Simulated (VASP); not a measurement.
## Ge: single point with PBE

Crystal: Ge.

```xyz
4
Lattice="0.0000 2.8467 5.0465 2.5949 0.0000 5.0465 2.5949 2.8467 0.0000" Properties=species:S:1:pos:R:3 pbc="T T T"
Ge    2.5949    4.1363    5.0465
Ge    2.5949    1.5572    5.0465
Ge    2.5949    2.8467    2.2016
Ge    2.5949    2.8467    7.8914
```

| Quantity | Value |
| --- | --- |
| Program | VASP 6.6.1 |
| Task | single point |
| Functional | PBE |
| Potentials or basis | VASP PAW PBE potentials, release 64 (Ge_d) |
| Cutoff | 520 eV |
| k mesh | 7 × 7 × 7 |
| Occupations | fermi-dirac, width 0.05 eV |
| Spin | no spin polarisation |

```yaml
Pressure: 3.0 GPa
Largest_force: 0.091 eV/Å
Band_gap_on_the_k_mesh: zero (bands 28 and 29 overlap by 2.77 eV)
```

Forces on the atoms (eV/Å):
```
Ge   0.000 -0.034  0.000
Ge   0.000  0.034  0.000
Ge   0.000  0.000  0.091
Ge   0.000  0.000 -0.091
```

Stress tensor (GPa, compression positive):
```
2.69 0.00 0.00
0.00 3.64 0.00
0.00 0.00 2.79
```

Levels at points of the mesh, in eV from the Fermi level:
```
           k point  band 26  band 27  band 28  band 29  band 30  band 31
(0.00, 0.00, 0.00)    -2.42    -2.05    -1.90    -1.65     2.90     3.67
```

Wall time 3.9 min on 1 thread of Intel Xeon 6975P-C (shared host), peak memory 0.3 GiB.

Caveat: the cell stands under pressure.
